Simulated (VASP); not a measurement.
# C (R-3m) in VASP: notebook

Runs on C. Level: PBEsol. Tasks: single point.

All numbers are computed with VASP 6.6.1; they aren't measurements. Logs are shortened: lines on timing, memory, paths and dates and some standing lists are left out, and cuts for length are marked.

**1. The cell of the first run**

It takes space group R-3m (No. 166, trigonal). The conventional cell has a = 2.507 Å, b = 2.507 Å, c = 30.949 Å, α = 90.00°, β = 90.00°, γ = 120.00°. Within 2.0 Å of C (site symmetry 3m) lie 4 C at 1.54 Å. Within 2.0 Å of C (site symmetry 3m) lie 4 C at 1.54 Å. Within 2.0 Å of C (site symmetry 3m) lie 4 C at 1.54 Å. Within 2.0 Å of C (site symmetry 3m) lie 4 C at 1.54 to 1.56 Å. C (site symmetry 3m) has 4 C at 1.54 to 1.56 Å within 2.0 Å.

**2. Single point, PBEsol**

INCAR

```
  ALGO = Normal
  EDIFF = 1E-6
  ENCUT = 520
  GGA = PS
  ISIF = 2
  ISMEAR = 0
  LASPH = T
  LCHARG = F
  LREAL = F
  LWAVE = F
  NBANDS = 31
  NELM = 100
  PREC = Accurate
  SIGMA = 0.02
```

KPOINTS

```
k-points
0
Gamma
  12 12 12
```

POSCAR

```
C
1.0
    1.2533969503      0.7236490667     10.3162177860
   -1.2533969503      0.7236490667     10.3162177860
    0.0000000000     -1.4472981334     10.3162177860
C
10
Direct
    0.0248220069      0.0248220069      0.0248220069
    0.9751779931      0.9751779931      0.9751779931
    0.1086877374      0.1086877374      0.1086877374
    0.8913122626      0.8913122626      0.8913122626
    0.1583652898      0.1583652898      0.1583652898
    0.8416347102      0.8416347102      0.8416347102
    0.3748635523      0.3748635523      0.3748635523
    0.6251364477      0.6251364477      0.6251364477
    0.4253181912      0.4253181912      0.4253181912
    0.5746818088      0.5746818088      0.5746818088
```

Potentials or basis: VASP PAW PBE potentials, release 64 (C).

On the command line:

```bash
cat potpaw_PBE.64/C/POTCAR > POTCAR
mpirun -np 1 vasp_std > vasp.out
```

OUTCAR:

```text
EDIFF = 1E-6
   ENCUT = 520
   GGA = PS
   ISIF = 2
   ISMEAR = 0
   LASPH = T
   LREAL = F
   NELM = 100
   PREC = Accurate

 ion  position               nearest neighbor table
   1  0.025  0.025  0.025-   2 1.54   7 1.54   7 1.54   7 1.54
   2  0.975  0.975  0.975-   1 1.54   8 1.54   8 1.54   8 1.54
   3  0.109  0.109  0.109-   9 1.54   9 1.54   9 1.54   5 1.54
   4  0.891  0.891  0.891-  10 1.54  10 1.54  10 1.54   6 1.54
   5  0.158  0.158  0.158-   6 1.54   6 1.54   6 1.54   3 1.54
   6  0.842  0.842  0.842-   5 1.54   5 1.54   5 1.54   4 1.54
   7  0.375  0.375  0.375-   1 1.54   1 1.54   1 1.54   9 1.56
   8  0.625  0.625  0.625-   2 1.54   2 1.54   2 1.54  10 1.56
   9  0.425  0.425  0.425-   3 1.54   3 1.54   3 1.54   7 1.56
  10  0.575  0.575  0.575-   4 1.54   4 1.54   4 1.54   8 1.56

  LATTYP: Found a trigonal (rhomboedric) cell.
 ALAT       =    10.4172463394
 COS(alpha) =     0.9710464784

  Lattice vectors:

 A1 = (   1.2533969503,   0.7236490667,  10.3162177860)
 A2 = (  -1.2533969503,   0.7236490667,  10.3162177860)
 A3 = (   0.0000000000,  -1.4472981334,  10.3162177860)

Analysis of symmetry for initial positions (statically):
=====================================================================
 Subroutine PRICEL returns:
 Original cell was already a primitive cell.

 Routine SETGRP: Setting up the symmetry group for a
 trigonal (rhombohedral) supercell.

 Subroutine GETGRP returns: Found 12 space group operations
 (whereof 12 operations were pure point group operations)
 out of a pool of 12 trial point group operations.

The static configuration has the point symmetry D_3d.

Analysis of symmetry for dynamics (positions and initial velocities):
=====================================================================
 Subroutine PRICEL returns:
 Original cell was already a primitive cell.

 Routine SETGRP: Setting up the symmetry group for a
 trigonal (rhombohedral) supercell.

 Subroutine GETGRP returns: Found 12 space group operations
 (whereof 12 operations were pure point group operations)
 out of a pool of 12 trial point group operations.

The dynamic configuration has the point symmetry D_3d.

 Subroutine INISYM returns: Found 12 space group operations
 (whereof 12 operations are pure point group operations),
 and found     1 'primitive' translations

----------------------------------------------------------------------------------------

                                     Primitive cell

  volume of cell :      56.1421

  direct lattice vectors                    reciprocal lattice vectors
     1.253396950  0.723649067 10.316217786     0.398915922  0.230314215  0.032311584
    -1.253396950  0.723649067 10.316217786    -0.398915922  0.230314215  0.032311584
     0.000000000 -1.447298133 10.316217786     0.000000000 -0.460628430  0.032311584

  length of vectors
    10.417246339 10.417246339 10.417246339     0.461760315  0.461760315  0.461760315

  position of ions in fractional coordinates (direct lattice)
     0.024822007  0.024822007  0.024822007
     0.975177993  0.975177993  0.975177993
     0.108687737  0.108687737  0.108687737
     0.891312263  0.891312263  0.891312263
     0.158365290  0.158365290  0.158365290
     0.841634710  0.841634710  0.841634710
     0.374863552  0.374863552  0.374863552
     0.625136448  0.625136448  0.625136448
     0.425318191  0.425318191  0.425318191
     0.574681809  0.574681809  0.574681809

  ion indices of the primitive-cell ions
   primitive index   ion index
                 1           1
                 2           2
                 3           3
                 4           4
                 5           5
                 6           6
                 7           7
                 8           8
                 9           9
                10          10

----------------------------------------------------------------------------------------

 KPOINTS: k-points

Automatic generation of k-mesh.
 Grid dimensions read from file:
 generate k-points for:   12   12   12

 Generating k-lattice:

  Cartesian coordinates                     Fractional coordinates (reciprocal lattice)
     0.033242993  0.019192851  0.002692632     0.083333333  0.000000000  0.000000000
    -0.033242993  0.019192851  0.002692632     0.000000000  0.083333333  0.000000000
     0.000000000 -0.038385702  0.002692632     0.000000000  0.000000000  0.083333333

  Length of vectors
     0.038480026  0.038480026  0.038480026

  Shift w.r.t. Gamma in fractional coordinates (k-lattice)
     0.000000000  0.000000000  0.000000000

 Subroutine IBZKPT returns following result:
 ===========================================

 Found    189 irreducible k-points:

 Following reciprocal coordinates:
            Coordinates               Weight
  0.000000  0.000000  0.000000      1.000000
  0.083333 -0.000000 -0.000000      6.000000
  0.166667  0.000000 -0.000000      6.000000
  0.250000  0.000000 -0.000000      6.000000
  0.333333  0.000000 -0.000000      6.000000
  0.416667  0.000000  0.000000      6.000000
[... 16 lines left out ...]
  0.500000  0.166667 -0.000000     12.000000
 -0.416667  0.166667 -0.000000     12.000000
 [... further k-points ...]
   k-points           NKPTS =    189   k-points in BZ     NKDIM =    189   number of bands    NBANDS=     31
   number of dos      NEDOS =    301   number of ions     NIONS =     10
   total plane-waves  NPLWV = 512000
   dimension x,y,z NGX =    80 NGY =   80 NGZ =   80
   dimension x,y,z NGXF=   160 NGYF=  160 NGZF=  160
   ions per type =              10
   NGX,Y,Z   is equivalent  to a cutoff of  12.77, 12.77, 12.77 a.u.
   NGXF,Y,Z  is equivalent  to a cutoff of  25.53, 25.53, 25.53 a.u.
 SYSTEM =  unknown system
   PREC   = accura    normal or accurate (medium, high low for compatibility)
   ISTART =      0    job   : 0-new  1-cont  2-samecut
   ICHARG =      2    charge: 1-file 2-atom 10-const
   ISPIN  =      1    spin polarized calculation?
   LNONCOLLINEAR =      F non collinear calculations
   LSORBIT =      F    spin-orbit coupling
   LASPH  =      T    aspherical Exc in radial PAW
   ENCUT  =  520.0 eV  38.22 Ry    6.18 a.u.  19.37 19.37 19.37*2*pi/ulx,y,z
   NELM   =    100;   NELMIN=  2; NELMDL= -5     # of ELM steps
   EDIFF  = 0.1E-05   stopping-criterion for ELM
   LREAL  =      F    real-space projection
   EDIFFG = 0.1E-04   stopping-criterion for IOM
   NSW    =      0    number of steps for IOM
   IBRION =     -1    ionic relax: 0-MD 1-quasi-New 2-CG
   NFREE  =      0    steps in history (QN), initial steepest desc. (CG)
   ISIF   =      2    stress and relaxation
   ISYM   =      2    0-nonsym 1-usesym 2-fastsym
   POTIM  = 0.5000    time-step for ionic-motion
   TEBEG  =    0.0;   TEEND  =   0.0 temperature during run
   PSTRESS=    0.0 pullay stress
   NELECT =      40.0000    total number of electrons
   NUPDOWN=      -1.0000    fix difference up-down
   EMIN   =  10.00;   EMAX   =-10.00  energy-range for DOS
   EFERMI =   0.00;   METHOD = LEGACY
   ISMEAR =     0;   SIGMA  =   0.02  broadening in eV -4-tet -1-fermi 0-gaus
   EFERMI_NEDOS =   21; number of points for ismear=-14 and -15
   IALGO  =     38    algorithm
   IMIX   =      4    mixing-type and parameters
     AMIX     =   0.40;   BMIX     =  1.00
     AMIX_MAG =   1.60;   BMIX_MAG =  1.00
  volume/ion in A,a.u.               =       5.61        37.89
  Fermi-wavevector in a.u.,A,eV,Ry     =   1.462173  2.763106 29.088566  2.137949
  Thomas-Fermi vector in A             =   2.578418
   LORBIT       =      0    0 simple, 1 ext, 2 COOP (PROOUT), +10 PAW based schemes
   GGA     = PS    functional components
   LHFCALC =     F    Hartree Fock is set to
   AEXX    =    0.0000 exact exchange contribution
   IVDW    =     0    specifies the selected vdW correction
   LEPSILON=     F    determine dielectric tensor
   LRPA    =     F    only Hartree local field effects (RPA)
 non-spin polarized calculation
 Gauss-broadening in eV      SIGMA  =   0.02
  energy-cutoff  :      520.00
  volume of cell :       56.14
 maximum number of plane-waves:      1538
 NGX is ok and might be reduce to    80

 number of electron      39.9999997 magnetization

 Free energy of the ion-electron system (eV)
  ---------------------------------------------------
  ext. energy  EPLUGINS =         0.00000000
  ---------------------------------------------------
  free energy    TOTEN  =       -96.18223517 eV

  energy without entropy =      -96.18223517  energy(sigma->0) =      -96.18223517

 E-fermi :  10.0861     XC(G=0): -13.4814

 val. band max:        9.9684821511   @ k =   0.0000   0.0000   0.0000
 cond. band min:      14.3470150596   @ k =  -0.3333  -0.3333   0.0833
 fundamental gap:      4.3785329085
 Fermi energy:        10.0860802174

 k-point     1 :       0.0000    0.0000    0.0000
  band No.  band energies     occupation
      1     -11.8138      2.00000
      2     -10.7471      2.00000
      3     -10.6749      2.00000
      4      -7.5489      2.00000
      5      -7.5286      2.00000
      6      -1.7576      2.00000
[... 23 lines left out ...]
     30      18.4927      0.00000
     31      18.5200      0.00000

 k-point     2 :       0.0833   -0.0000   -0.0000
  band No.  band energies     occupation
      1     -11.6396      2.00000
      2     -10.6091      2.00000
      3     -10.4681      2.00000
      4      -7.4849      2.00000
      5      -7.2657      2.00000
      6      -1.7569      2.00000
[... 23 lines left out ...]
     30      18.4485      0.00000
     31      18.9022      0.00000

 k-point     3 :       0.1667    0.0000   -0.0000
  band No.  band energies     occupation
      1     -11.1187      2.00000
      2     -10.1490      2.00000
      3      -9.8978      2.00000
      4      -7.1027      2.00000
      5      -6.6724      2.00000
      6      -1.4788      2.00000
[... 23 lines left out ...]
     30      19.0263      0.00000
     31      19.7455      0.00000

 k-point     4 :       0.2500    0.0000   -0.0000
  band No.  band energies     occupation
      1     -10.2575      2.00000
      2      -9.3543      2.00000
      3      -8.9910      2.00000
      4      -6.3999      2.00000
      5      -5.7738      2.00000
      6      -0.9754      2.00000
[... 23 lines left out ...]
     30      19.9851      0.00000
     31      20.1201      0.00000

 k-point     5 :       0.3333    0.0000   -0.0000
  band No.  band energies     occupation
      1      -9.0704      2.00000
      2      -8.2379      2.00000
      3      -7.7708      2.00000
      4      -5.4004      2.00000
      5      -4.6176      2.00000
      6      -1.1155      2.00000
[... 23 lines left out ...]
     30      20.6446      0.00000
     31      20.8333      0.00000
[... 542 lines left out ...]
     30      20.4614      0.00000
     31      20.8626      0.00000

 k-point    22 :       0.4167    0.1667    0.0000
  band No.  band energies     occupation
      1      -8.5440      2.00000
      2      -7.8939      2.00000
      3      -7.0824      2.00000
      4      -5.2380      2.00000
      5      -3.8731      2.00000
      6      -1.1267      2.00000
[... 23 lines left out ...]
     30      20.4073      0.00000
     31      21.0658      0.00000

 k-point    23 :       0.5000    0.1667   -0.0000
  band No.  band energies     occupation
      1      -7.0858      2.00000
      2      -6.5132      2.00000
      3      -5.6651      2.00000
      4      -4.1120      2.00000
      5      -3.1715      2.00000
      6      -2.4740      2.00000
[... 23 lines left out ...]
     30      20.4869      0.00000
     31      20.7227      0.00000

 k-point    24 :      -0.4167    0.1667   -0.0000
  band No.  band energies     occupation
      1      -5.7803      2.00000
      2      -5.4252      2.00000
      3      -5.0307      2.00000
      4      -4.1344      2.00000
      5      -3.9324      2.00000
      6      -3.0999      2.00000
[... 23 lines left out ...]
     30      20.5518      0.00000
     31      20.8210      0.00000

 [... further k-points ...]

------------------------ aborting loop because EDIFF is reached ----------------------------------------

  FORCE on cell =-STRESS in cart. coord.  units (eV):
  Direction    XX          YY          ZZ          XY          YZ          ZX
  --------------------------------------------------------------------------------------
  -------------------------------------------------------------------------------------
  Total        0.4006202      0.4006202      0.3861877     -0.0000000      0.0000000      0.0000000
  in kB       11.4328649     11.4328649     11.0209913     -0.0000000      0.0000000      0.0000000
  external PRESSURE =      11.2955737 kB  Pullay stress =       0.0000000 kB

 VOLUME and BASIS-vectors are now :
 -----------------------------------------------------------------------------
  energy-cutoff  :      520.00
  volume of cell :       56.14
      direct lattice vectors                 reciprocal lattice vectors
     1.253396950  0.723649067 10.316217786     0.398915922  0.230314215  0.032311584
    -1.253396950  0.723649067 10.316217786    -0.398915922  0.230314215  0.032311584
     0.000000000 -1.447298133 10.316217786     0.000000000 -0.460628430  0.032311584

 POSITION                                       TOTAL-FORCE (eV/Angst)
 -----------------------------------------------------------------------------------
      0.00000      0.00000      0.76821         0.000000      0.000000     -0.000754
      0.00000      0.00000     30.18045         0.000000      0.000000      0.000754
      0.00000      0.00000      3.36374         0.000000      0.000000      0.000733
      0.00000      0.00000     27.58491         0.000000      0.000000     -0.000733
      0.00000      0.00000      4.90119         0.000000      0.000000     -0.000613
      0.00000      0.00000     26.04746         0.000000      0.000000      0.000613
      0.00000      0.00000     11.60152         0.000000     -0.000000      0.005230
      0.00000      0.00000     19.34713         0.000000      0.000000     -0.005230
      0.00000      0.00000     13.16303         0.000000     -0.000000     -0.005381
      0.00000      0.00000     17.78563         0.000000     -0.000000      0.005381
 -----------------------------------------------------------------------------------
    total drift:                                0.000000      0.000000     -0.000000

  FREE ENERGIE OF THE ION-ELECTRON SYSTEM (eV)
  ---------------------------------------------------
  free  energy   TOTEN  =       -96.1822351709 eV

  energy  without entropy=      -96.1822351709  energy(sigma->0) =      -96.18223517
```

It took 1.6 h on 1 thread of AMD EPYC 9755, shared host; peak memory 0.92 GiB.

What came out:

```yaml
Free_energy: -96.1822 eV
Pressure: 1.1 GPa
Largest_force: 0.005 eV/Å
Band_gap_on_the_k_mesh: 4.38 eV (least direct gap 5.32 eV)
```

Forces on the atoms (eV/Å):
```
C    0.000  0.000 -0.001
C    0.000  0.000  0.001
C    0.000  0.000  0.001
C    0.000  0.000 -0.001
C    0.000  0.000 -0.001
C    0.000  0.000  0.001
C    0.000  0.000  0.005
C    0.000  0.000 -0.005
C    0.000  0.000 -0.005
C    0.000  0.000  0.005
```

Levels at points of the mesh, in eV from the valence-band top:
| k point | band 16 | band 17 | band 18 | band 19 | band 20 | band 21 | band 22 | band 23 | band 24 | band 25 |
| --- | --- | --- | --- | --- | --- | --- | --- | --- | --- | --- |
| (0.00, 0.00, 0.00) | -1.31 | -1.31 | -0.19 | 0.00 | 0.00 | 5.32 | 5.32 | 5.47 | 6.76 | 6.76 |
| (0.50, 0.00, 0.00) | -4.88 | -4.53 | -4.48 | -3.62 | -2.97 | 4.72 | 4.72 | 6.13 | 6.22 | 6.52 |
| (0.50, 0.50, 0.00) | -5.49 | -4.25 | -4.16 | -3.46 | -3.45 | 4.50 | 5.35 | 5.41 | 5.42 | 6.95 |
| (0.50, 0.50, 0.50) | -1.87 | -0.48 | -0.48 | -0.43 | -0.43 | 5.81 | 5.81 | 5.92 | 5.92 | 6.37 |

Caveat: the PAW data sets were made with another functional, which shifts forces and pressure a little.

**3. Single point, PBEsol**

INCAR

```
SYSTEM = C
PREC     = Accurate       ! precision mode
ENCUT    = 520            ! plane-wave cutoff, eV
EDIFF    = 1E-6           ! SCF threshold, eV
ISMEAR   = 0              ! smearing method
SIGMA    = 0.05           ! smearing width, eV
LREAL    = .False.        ! projectors in reciprocal space
LASPH    = .True.         ! aspherical terms in the spheres
NELM     = 80             ! most SCF steps
ALGO     = Normal         ! electronic algorithm
ISIF     = 2              ! what is computed and relaxed
LWAVE    = .False.        ! write WAVECAR
LCHARG   = .False.        ! write CHGCAR
GGA      = PS             ! functional
NBANDS   = 31             ! bands
```

KPOINTS

```
Automatic mesh
0
Gamma
  12 12 12
  0 0 0
```

POSCAR is that of step 2.

Potentials or basis: VASP PAW PBE potentials, release 64 (C).

On the command line:

```bash
cat potpaw_PBE.64/C/POTCAR > POTCAR
mpirun -np 1 vasp_std > vasp.out
```

Run time: 81 min. Hardware: 1 thread of AMD EPYC 9755, shared host; peak memory 0.93 GiB.

Results (log left out):

```
Free energy            : -96.1822 eV
Pressure               : 1.1 GPa
Largest force          : 0.005 eV/Å
Band gap on the k mesh : 4.38 eV (least direct gap 5.32 eV)
```

Forces on the atoms (eV/Å):
```
C    0.000  0.000 -0.001
C    0.000  0.000  0.001
C    0.000  0.000  0.001
C    0.000  0.000 -0.001
C    0.000  0.000 -0.001
C    0.000  0.000  0.001
C    0.000  0.000  0.005
C    0.000  0.000 -0.005
C    0.000  0.000 -0.005
C    0.000  0.000  0.005
```

Levels at points of the mesh, in eV from the valence-band top:
| k point | band 18 | band 19 | band 20 | band 21 | band 22 | band 23 |
| --- | --- | --- | --- | --- | --- | --- |
| (0.00, 0.00, 0.00) | -0.19 | 0.00 | 0.00 | 5.32 | 5.32 | 5.47 |
| (0.50, 0.00, 0.00) | -4.48 | -3.62 | -2.97 | 4.72 | 4.72 | 6.13 |
| (0.50, 0.50, 0.00) | -4.16 | -3.46 | -3.45 | 4.50 | 5.35 | 5.41 |
| (0.50, 0.50, 0.50) | -0.48 | -0.43 | -0.43 | 5.81 | 5.81 | 5.92 |

Caveat: the PAW data sets were made with another functional, which shifts forces and pressure a little.

(Part 1 of 2 ends here.)
